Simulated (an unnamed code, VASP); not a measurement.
**BN: VASP beside the unnamed code**

The input INCAR:

```
SYSTEM = BN
PREC = Accurate
ENCUT = 520
EDIFF = 1E-7
ISMEAR = 0
SIGMA = 0.02
LREAL = .FALSE.
LASPH = .TRUE.
NELM = 120
ALGO = Normal
ISIF = 2
LWAVE = .FALSE.
LCHARG = .FALSE.
IBRION = 2
NSW = 60
EDIFFG = -0.002
GGA_COMPAT = .FALSE.
NELMIN = 4
```

Contents of KPOINTS:

```
Automatic mesh
0
G
  9 9 9
  0 0 0
```

The input POSCAR:

```
BN
1.0
   -0.0071596179      1.7558962877      1.7558962877
    1.7558962877     -0.0071596179      1.7558962877
    1.7558962877      1.7558962877     -0.0071596179
B N
1 1
Direct
    0.0002453960      0.0002453960      0.0002453960
    0.2497546040      0.2497546040      0.2497546040
```

Input for the unnamed code:

```yaml
crystal:
  lattice:
    - [-0.0071596179, 1.7558962877, 1.7558962877]
    - [1.7558962877, -0.0071596179, 1.7558962877]
    - [1.7558962877, 1.7558962877, -0.0071596179]
  atoms:
    - { symbol: B, position: [0.000245396, 0.000245396, 0.000245396] }
    - { symbol: "N", position: [0.249754604, 0.249754604, 0.249754604] }
basis:
  ecutwfc: 420
kpoints:
  mp_grid: { grid: [9, 9, 9] }
hamiltonian:
  xc: lda
  pseudopotentials: { kind: paw, paw: { folder: soft_1 } }
scf:
  occupations: { method: gaussian, width: 0.02 }
output:
  forces: true
  stress: true
  eigenvalues: true
relax:
  adjacent_minimum: "off"
  f_tol: 0.002
  max_steps: 40
```

Change from the starting cell: strained cell.

Alike in both runs: task relaxation of the atoms; functional LDA; k mesh 9 × 9 × 9; occupations gaussian, width 0.02 eV; no spin polarisation.

|  | VASP | unnamed code |
| --- | --- | --- |
| version | VASP 6.6.1 | unnamed code |
| potentials or method | VASP PAW LDA potentials, release 64 (B, N), cutoff 520 eV | scalar-relativistic, plane waves, PAW |
| valence electrons in the cell | 8 | 8 |

```tsv
	VASP	unnamed code	unnamed code less VASP
gap on the k mesh at the Fermi level, each at its own relaxed structure (eV)	4.57	4.58	+0.013
```

LDA's correlation is that of Perdew and Zunger in VASP and of Perdew and Wang (1992) in the unnamed code. The unnamed code's warnings: stress scf threshold loose.

Time and hardware:

|  | VASP | unnamed code |
| --- | --- | --- |
| wall time | not given | 0.9 s |
| run on | 1 core | 4 threads |
| processor | Intel Xeon 8259CL | Intel Xeon 6975P-C (Granite Rapids) |
| launch command | `mpirun -np 1 vasp_std > vasp.out` | `dft run input.yaml --threads 4 --pin off --max-ram 10240MiB --backend cpu --events-out ev --progress --plain --runs-dir out` |

Each run was timed once on a host shared with other jobs, which can slow it. The unnamed code's time covers its whole relaxation, of 4 steps. The unnamed code was a development build. These times show the scale of the cost.
